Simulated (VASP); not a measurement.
Here is a VASP 6.6.1 calculation.

Contents of INCAR:

```
SYSTEM = ZrC
PREC = Accurate
ENCUT = 600
EDIFF = 1E-6
ISMEAR = 0
SIGMA = 0.1
LREAL = .FALSE.
LASPH = .TRUE.
NELM = 120
ALGO = Normal
ISIF = 2
LWAVE = .FALSE.
LCHARG = .TRUE.
GGA = PE
IVDW = 12
LELF = .TRUE.
LVHAR = .TRUE.
NBANDS = 15
GGA_COMPAT = .FALSE.
```

KPOINTS

```
Automatic mesh
0
G
  9 9 9
  0 0 0
```

File POSCAR:

```
ZrC
1.0
    0.0000000000      2.3298012809      2.3298012809
    2.3298012809      0.0000000000      2.3298012809
    2.3298012809      2.3298012809      0.0000000000
Zr C
1 1
Direct
    0.5000000000      0.5000000000      0.5000000000
    0.0000000000      0.0000000000      0.0000000000
```

Potentials or basis: VASP PAW PBE potentials, release 64 (Zr_sv, C).

Run with:

```console
$ cat potpaw_PBE.64/Zr_sv/POTCAR potpaw_PBE.64/C/POTCAR > POTCAR
$ mpirun -np 1 vasp_std > vasp.out
```

(1) Estimate the pressure.

(2) What does it give for the band gap on the k mesh?

Answers

(1) 2.2 GPa.

(2) zero (bands 8 and 9 overlap by 1.31 eV).

Time and hardware: the PBE+D3(BJ) single point behind this (2 atoms in its input) took 16 s (wall time) on one MPI rank of Intel Xeon 8481C. The host was shared with other jobs, which can slow a run.
